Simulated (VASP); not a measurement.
# TiAl3 (I4/mmm) in VASP: a series of runs

The runs below take TiAl3 through single point, with PBE.

All numbers are computed with VASP 6.6.1; they aren't measurements. Logs are shortened: lines on timing, memory, paths and dates and some standing lists are left out, and cuts for length are marked.

## (1) The cell of the first run

Symmetry: I4/mmm, No. 139, tetragonal system. The conventional cell has a = 3.918 Å, b = 3.918 Å, c = 8.803 Å, α = 90.00°, β = 90.00°, γ = 90.00°. Within 3.7 Å of Ti (site symmetry 4/mmm) lie 12 Al at 2.77 to 2.95 Å. Within 3.7 Å of Al (site symmetry 4/mmm) lie 4 Ti at 2.77 Å and 8 Al at 2.95 Å. Within 3.7 Å of Al (site symmetry -4m2) lie 8 Al at 2.77 to 2.95 Å and 4 Ti at 2.95 Å.

## (2) Single point, PBE (16.89 Å³/atom)

The input, INCAR:

```
SYSTEM = TiAl3
ALGO = Fast ; EDIFF = 1E-6
ENCUT = 520 ; GGA = PE
ISIF = 2 ; ISMEAR = 0
LASPH = .TRUE. ; LCHARG = .TRUE.
LELF = .TRUE. ; LREAL = .FALSE.
LVHAR = .TRUE. ; LWAVE = .FALSE.
NBANDS = 18 ; NELM = 100
PREC = Accurate ; SIGMA = 0.1
```

The input, KPOINTS:

```
k-points
0
G
  18 18 18
  0 0 0
```

The input, POSCAR:

```
TiAl3
1.0
   -1.9591889338      1.9591889338      4.4013657970
    1.9591889338     -1.9591889338      4.4013657970
    1.9591889338      1.9591889338     -4.4013657970
Ti Al
1 3
Direct
    0.0000000000      0.0000000000      0.0000000000
    0.5000000000      0.5000000000      0.0000000000
    0.7500000000      0.2500000000      0.5000000000
    0.2500000000      0.7500000000      0.5000000000
```

Potentials or basis: VASP PAW PBE potentials, release 64 (Ti_sv, Al).

On the command line:

```console
> cat potpaw_PBE.64/Ti_sv/POTCAR potpaw_PBE.64/Al/POTCAR > POTCAR
> mpirun -np 1 vasp_std > vasp.out
```

OUTCAR:

```text
SYSTEM = TiAl3
   EDIFF = 1E-6
   ENCUT = 520
   GGA = PE
   ISIF = 2
   ISMEAR = 0
   LASPH = .TRUE.
   LREAL = .FALSE.
   NELM = 100
   PREC = Accurate

 ion  position               nearest neighbor table
   1  0.000  0.000  0.000-   2 2.77   2 2.77   2 2.77   2 2.77   4 2.95   3 2.95   4 2.95   4 2.95
                             3 2.95   3 2.95   4 2.95   3 2.95
   2  0.500  0.500  0.000-   1 2.77   1 2.77   1 2.77   1 2.77   4 2.95   3 2.95   4 2.95   3 2.95
                             4 2.95   4 2.95   3 2.95   3 2.95
   3  0.750  0.250  0.500-   4 2.77   4 2.77   4 2.77   4 2.77   2 2.95   1 2.95   2 2.95   1 2.95
                             2 2.95   2 2.95   1 2.95   1 2.95
   4  0.250  0.750  0.500-   3 2.77   3 2.77   3 2.77   3 2.77   2 2.95   1 2.95   2 2.95   2 2.95
                             1 2.95   1 2.95   2 2.95   1 2.95

  LATTYP: Found a body centered tetragonal cell.
 ALAT       =     3.9183778676
 C/A-ratio  =     2.2465244271

  Lattice vectors:

 A1 = (  -1.9591889338,   1.9591889338,   4.4013657970)
 A2 = (   1.9591889338,  -1.9591889338,   4.4013657970)
 A3 = (   1.9591889338,   1.9591889338,  -4.4013657970)

Analysis of symmetry for initial positions (statically):
=====================================================================
 Subroutine PRICEL returns:
 Original cell was already a primitive cell.

 Routine SETGRP: Setting up the symmetry group for a
 body centered tetragonal supercell.

 Subroutine GETGRP returns: Found 16 space group operations
 (whereof 16 operations were pure point group operations)
 out of a pool of 16 trial point group operations.

The static configuration has the point symmetry D_4h.

Analysis of symmetry for dynamics (positions and initial velocities):
=====================================================================
 Subroutine PRICEL returns:
 Original cell was already a primitive cell.

 Routine SETGRP: Setting up the symmetry group for a
 body centered tetragonal supercell.

 Subroutine GETGRP returns: Found 16 space group operations
 (whereof 16 operations were pure point group operations)
 out of a pool of 16 trial point group operations.

The dynamic configuration has the point symmetry D_4h.

 Subroutine INISYM returns: Found 16 space group operations
 (whereof 16 operations are pure point group operations),
 and found     1 'primitive' translations

----------------------------------------------------------------------------------------

                                     Primitive cell
[... 98 lines left out ...]
   NSW    =      0    number of steps for IOM
   IBRION =     -1    ionic relax: 0-MD 1-quasi-New 2-CG
   NFREE  =      0    steps in history (QN), initial steepest desc. (CG)
   ISIF   =      2    stress and relaxation
   ISYM   =      2    0-nonsym 1-usesym 2-fastsym
   POTIM  = 0.5000    time-step for ionic-motion
   TEBEG  =    0.0;   TEEND  =   0.0 temperature during run
   PSTRESS=    0.0 pullay stress
   NELECT =      21.0000    total number of electrons
   NUPDOWN=      -1.0000    fix difference up-down
   EMIN   =  10.00;   EMAX   =-10.00  energy-range for DOS
   EFERMI =   0.00;   METHOD = LEGACY
   ISMEAR =     0;   SIGMA  =   0.10  broadening in eV -4-tet -1-fermi 0-gaus
   EFERMI_NEDOS =   21; number of points for ismear=-14 and -15
   IALGO  =     68    algorithm
   IMIX   =      4    mixing-type and parameters
     AMIX     =   0.40;   BMIX     =  1.00
     AMIX_MAG =   1.60;   BMIX_MAG =  1.00
  volume/ion in A,a.u.               =      16.89       114.01
  Fermi-wavevector in a.u.,A,eV,Ry     =   1.108872  2.095463 16.729670  1.229596
  Thomas-Fermi vector in A             =   2.245404
   LORBIT       =      0    0 simple, 1 ext, 2 COOP (PROOUT), +10 PAW based schemes
   GGA     = PE    functional components
   LHFCALC =     F    Hartree Fock is set to
   AEXX    =    0.0000 exact exchange contribution
   IVDW    =     0    specifies the selected vdW correction
   LEPSILON=     F    determine dielectric tensor
   LRPA    =     F    only Hartree local field effects (RPA)
 non-spin polarized calculation
 RMM-DIIS sequential band-by-band and
 Gauss-broadening in eV      SIGMA  =   0.10
  energy-cutoff  :      520.00
  volume of cell :       67.58
 maximum number of plane-waves:      1842
   NGX = 19   NGY = 19   NGZ = 19

 number of electron      21.0000001 magnetization

 Free energy of the ion-electron system (eV)
  ---------------------------------------------------
  ext. energy  EPLUGINS =         0.00000000
  ---------------------------------------------------
  free energy    TOTEN  =       -20.59680379 eV

  energy without entropy =      -20.58789253  energy(sigma->0) =      -20.59234816

 E-fermi :   7.5983     XC(G=0): -10.4876

 val. band max:        7.5955835534   @ k =  -0.3889  -0.4444   0.3889
 cond. band min:       7.5986469597   @ k =   0.5000   0.5000   0.2222
 fundamental gap:      0.0030634062
 Fermi energy:         7.5983188554

 k-point     1 :       0.0000    0.0000    0.0000
  band No.  band energies     occupation
      1     -49.0666      2.00000
      2     -25.3648      2.00000
      3     -25.3648      2.00000
      4     -25.2892      2.00000
      5      -2.1251      2.00000
      6       4.7711      2.00000
[... 481 lines left out ...]
      5      -1.5574      2.00000
      6       3.9106      2.00000
[... 10 lines left out ...]
     17      11.5135      0.00000
     18      12.6970      0.00000

 [... further k-points ...]

------------------------ aborting loop because EDIFF is reached ----------------------------------------

  FORCE on cell =-STRESS in cart. coord.  units (eV):
  Direction    XX          YY          ZZ          XY          YZ          ZX
  --------------------------------------------------------------------------------------
  -------------------------------------------------------------------------------------
  Total       -2.3329345     -2.3329345     -2.3288577      0.0000000      0.0000000      0.0000000
  in kB      -55.3111950    -55.3111950    -55.2145371      0.0000000      0.0000000      0.0000000
  external PRESSURE =     -55.2789757 kB  Pullay stress =       0.0000000 kB

 VOLUME and BASIS-vectors are now :
 -----------------------------------------------------------------------------
  energy-cutoff  :      520.00
  volume of cell :       67.58
      direct lattice vectors                 reciprocal lattice vectors
    -1.959188934  1.959188934  4.401365797     0.000000000  0.255207648  0.113601101
     1.959188934 -1.959188934  4.401365797     0.255207648  0.000000000  0.113601101
     1.959188934  1.959188934 -4.401365797     0.255207648  0.255207648  0.000000000

 POSITION                                       TOTAL-FORCE (eV/Angst)
 -----------------------------------------------------------------------------------
      0.00000      0.00000      0.00000         0.000000      0.000000     -0.000000
      0.00000      0.00000      4.40137         0.000000      0.000000     -0.000000
      0.00000      1.95919      2.20068         0.000000     -0.000000      0.000000
      1.95919      0.00000      2.20068        -0.000000     -0.000000      0.000000
 -----------------------------------------------------------------------------------
    total drift:                               -0.000000     -0.000000     -0.000000

  FREE ENERGIE OF THE ION-ELECTRON SYSTEM (eV)
  ---------------------------------------------------
  free  energy   TOTEN  =       -20.5968037903 eV

  energy  without entropy=      -20.5878925276  energy(sigma->0) =      -20.59234816
```

OSZICAR:

```text
N       E                     dE             d eps       ncg     rms          rms(c)
DAV:   1     0.119037701435E+03    0.11904E+03   -0.91077E+03 17280   0.106E+03
DAV:   2    -0.141093220868E+02   -0.13315E+03   -0.12971E+03 17624   0.279E+02
DAV:   3    -0.225127944361E+02   -0.84035E+01   -0.82335E+01 27734   0.652E+01
[... 22 lines left out ...]
RMM:  26    -0.205967991158E+02   -0.21849E-05   -0.24281E-05 18998   0.146E-02    0.145E-02
RMM:  27    -0.205968007200E+02   -0.16042E-05   -0.18693E-05 18836   0.131E-02    0.146E-02
RMM:  28    -0.205968019880E+02   -0.12680E-05   -0.14829E-05 18253   0.118E-02    0.149E-02
RMM:  29    -0.205968029809E+02   -0.99290E-06   -0.12046E-05 18530   0.112E-02    0.147E-02
RMM:  30    -0.205968037903E+02   -0.80936E-06   -0.98329E-06 17862   0.104E-02
   1 F= -.20596804E+02 E0= -.20592348E+02  d E =-.891126E-02
```

stdout:

```text
POSCAR found type information on POSCAR TiAl
 POSCAR found :  2 types and       4 ions
 scaLAPACK will be used
 LDA part: xc-table for (Slater+PW92), standard interpolation
 POSCAR, INCAR and KPOINTS ok, starting setup
 FFT: planning ... GRIDC
 FFT: planning ... GRID_SOFT
 FFT: planning ... GRID
 WAVECAR not read
 entering main loop
WARNING in EDDRMM: call to ZHEGV failed, returncode =   6  3     15
WARNING in EDDRMM: call to ZHEGV failed, returncode =   6  3     14
WARNING in EDDRMM: call to ZHEGV failed, returncode =   8  4     14
WARNING in EDDRMM: call to ZHEGV failed, returncode =   8  4     17
WARNING in EDDRMM: call to ZHEGV failed, returncode =   6  3     15
WARNING in EDDRMM: call to ZHEGV failed, returncode =   6  3     14
WARNING in EDDRMM: call to ZHEGV failed, returncode =   8  4     18
WARNING in EDDRMM: call to ZHEGV failed, returncode =   8  4     15
WARNING in EDDRMM: call to ZHEGV failed, returncode =   8  4     18
```

Wall time 14 min (1 thread of Intel Xeon 6975P-C (Granite Rapids), shared host); peak memory 0.67 GiB.

Results:

```yaml
Free_energy: -20.5968 eV
Pressure: -5.5 GPa
Band_gap_on_the_k_mesh: zero (an odd number of electrons rules out a gap without spin polarisation)
```

Caveat: the cell stands under tension.

## (3) Single point, PBE (16.42 Å³/atom)

This run uses another cell than the first one, of 16.42 Å³/atom.

The input, INCAR:

```
SYSTEM = TiAl3
PREC = Accurate
ENCUT = 550
EDIFF = 1E-6
ISMEAR = 0
SIGMA = 0.1
LREAL = .FALSE.
LASPH = .TRUE.
NELM = 120
ALGO = Normal
ISIF = 2
LWAVE = .FALSE.
LCHARG = .FALSE.
GGA = PE
NBANDS = 18
GGA_COMPAT = .FALSE.
KPAR = 8
```

The input, KPOINTS:

```
regular mesh
0
G
  18 18 18
  0 0 0
```

The input, POSCAR:

```
TiAl3
1.0
   -1.9417720925      1.9417720925      4.3538649295
    1.9417720925     -1.9417720925      4.3538649295
    1.9417720925      1.9417720925     -4.3538649295
Ti Al
1 3
Direct
    0.0000000000      0.0000000000      0.0000000000
    0.5000000000      0.5000000000      0.0000000000
    0.7500000000      0.2500000000      0.5000000000
    0.2500000000      0.7500000000      0.5000000000
```

Potentials or basis: VASP PAW PBE potentials, release 64 (Ti_sv, Al).

On the command line:

```console
> cat potpaw_PBE.64/Ti_sv/POTCAR potpaw_PBE.64/Al/POTCAR > POTCAR
> mpirun -np 8 vasp_std > vasp.out
```

OUTCAR:

```text
SYSTEM = TiAl3
   PREC = Accurate
   ENCUT = 550
   EDIFF = 1E-6
   ISMEAR = 0
   LREAL = .FALSE.
   LASPH = .TRUE.
   NELM = 120
   ISIF = 2
   GGA = PE

 ion  position               nearest neighbor table
   1  0.000  0.000  0.000-   2 2.75   2 2.75   2 2.75   2 2.75   4 2.92   3 2.92   4 2.92   4 2.92
                             3 2.92   3 2.92   4 2.92   3 2.92
   2  0.500  0.500  0.000-   1 2.75   1 2.75   1 2.75   1 2.75   4 2.92   3 2.92   4 2.92   3 2.92
                             4 2.92   4 2.92   3 2.92   3 2.92
   3  0.750  0.250  0.500-   4 2.75   4 2.75   4 2.75   4 2.75   2 2.92   1 2.92   2 2.92   1 2.92
                             2 2.92   2 2.92   1 2.92   1 2.92
   4  0.250  0.750  0.500-   3 2.75   3 2.75   3 2.75   3 2.75   2 2.92   1 2.92   2 2.92   2 2.92
[... 709 lines left out ...]
  Total       -1.2632655     -1.2632655     -1.2061055      0.0000000      0.0000000      0.0000000
  in kB      -30.8229195    -30.8229195    -29.4282495      0.0000000      0.0000000      0.0000000
  external PRESSURE =     -30.3580295 kB  Pullay stress =       0.0000000 kB

 VOLUME and BASIS-vectors are now :
 -----------------------------------------------------------------------------
  energy-cutoff  :      550.00
  volume of cell :       65.66
      direct lattice vectors                 reciprocal lattice vectors
    -1.941772092  1.941772092  4.353864930     0.000000000  0.257496748  0.114840494
     1.941772092 -1.941772092  4.353864930     0.257496748  0.000000000  0.114840494
     1.941772092  1.941772092 -4.353864930     0.257496748  0.257496748  0.000000000

 POSITION                                       TOTAL-FORCE (eV/Angst)
 -----------------------------------------------------------------------------------
      0.00000      0.00000      0.00000         0.000000     -0.000000     -0.000000
      0.00000      0.00000      4.35386         0.000000     -0.000000     -0.000000
      0.00000      1.94177      2.17693        -0.000000      0.000000     -0.000000
      1.94177      0.00000      2.17693        -0.000000      0.000000      0.000000
 -----------------------------------------------------------------------------------
    total drift:                               -0.000000     -0.000000     -0.000000

  FREE ENERGIE OF THE ION-ELECTRON SYSTEM (eV)
  ---------------------------------------------------
  free  energy   TOTEN  =       -20.6474812142 eV

  energy  without entropy=      -20.6387389150  energy(sigma->0) =      -20.64311006
```

OSZICAR:

```text
N       E                     dE             d eps       ncg     rms          rms(c)
DAV:   1     0.123087894641E+03    0.12309E+03   -0.94465E+03 17280   0.112E+03
DAV:   2    -0.138555601494E+02   -0.13694E+03   -0.13348E+03 17574   0.288E+02
DAV:   3    -0.225029288366E+02   -0.86474E+01   -0.84512E+01 27402   0.664E+01
DAV:   4    -0.227434232202E+02   -0.24049E+00   -0.23979E+00 21868   0.101E+01
DAV:   5    -0.227514595914E+02   -0.80364E-02   -0.80348E-02 26446   0.186E+00    0.106E+01
DAV:   6    -0.215693819986E+02    0.11821E+01   -0.22505E+01 23738   0.349E+01    0.752E+00
DAV:   7    -0.207437543324E+02    0.82563E+00   -0.98608E+00 22178   0.215E+01    0.297E+00
DAV:   8    -0.207251830147E+02    0.18571E-01   -0.14934E+00 22076   0.926E+00    0.215E+00
DAV:   9    -0.206473202153E+02    0.77863E-01   -0.53451E-01 22540   0.531E+00    0.244E-01
DAV:  10    -0.206493381693E+02   -0.20180E-02   -0.11867E-02 20610   0.690E-01    0.306E-01
DAV:  11    -0.206475110883E+02    0.18271E-02   -0.66418E-03 24342   0.536E-01    0.613E-02
DAV:  12    -0.206474803712E+02    0.30717E-04   -0.44810E-04 23130   0.138E-01    0.314E-02
DAV:  13    -0.206474812142E+02   -0.84300E-06   -0.81689E-06 19230   0.218E-02
   1 F= -.20647481E+02 E0= -.20643110E+02  d E =-.874230E-02
```

stdout:

```text
POSCAR found type information on POSCAR TiAl
 POSCAR found :  2 types and       4 ions
 scaLAPACK will be used
 -----------------------------------------------------------------------------
|                                                                             |
|           W    W    AA    RRRRR   N    N  II  N    N   GGGG   !!!           |
|           W    W   A  A   R    R  NN   N  II  NN   N  G    G  !!!           |
|           W    W  A    A  R    R  N N  N  II  N N  N  G       !!!           |
|           W WW W  AAAAAA  RRRRR   N  N N  II  N  N N  G  GGG   !            |
|           WW  WW  A    A  R   R   N   NN  II  N   NN  G    G                |
|           W    W  A    A  R    R  N    N  II  N    N   GGGG   !!!           |
|                                                                             |
|     For optimal performance we recommend to set                             |
|     This setting can greatly improve the performance of VASP for DFT.       |
|     The default, NCORE=1 might be grossly inefficient on modern             |
|     multi-core architectures or massively parallel machines. Do your        |
|     Unfortunately you need to use the default for GW and RPA                |
|     calculations (for HF NCORE is supported but not extensively tested      |
|     yet).                                                                   |
|                                                                             |
 -----------------------------------------------------------------------------

 LDA part: xc-table for (Slater+PW92), standard interpolation
 POSCAR, INCAR and KPOINTS ok, starting setup
 FFT: planning ... GRIDC
 FFT: planning ... GRID_SOFT
 FFT: planning ... GRID
 WAVECAR not read
 entering main loop
```

It took 1.9 min on 8 MPI ranks of Intel Xeon Platinum 8259CL at 2.50GHz (Skylake/Cascade Lake), shared host; peak memory 0.7 GiB.

Results:

- Free energy: -20.6475 eV
- Pressure: -3.0 GPa
- Band gap on the k mesh: zero (an odd number of electrons rules out a gap without spin polarisation)

Caveat: the cell stands under tension.
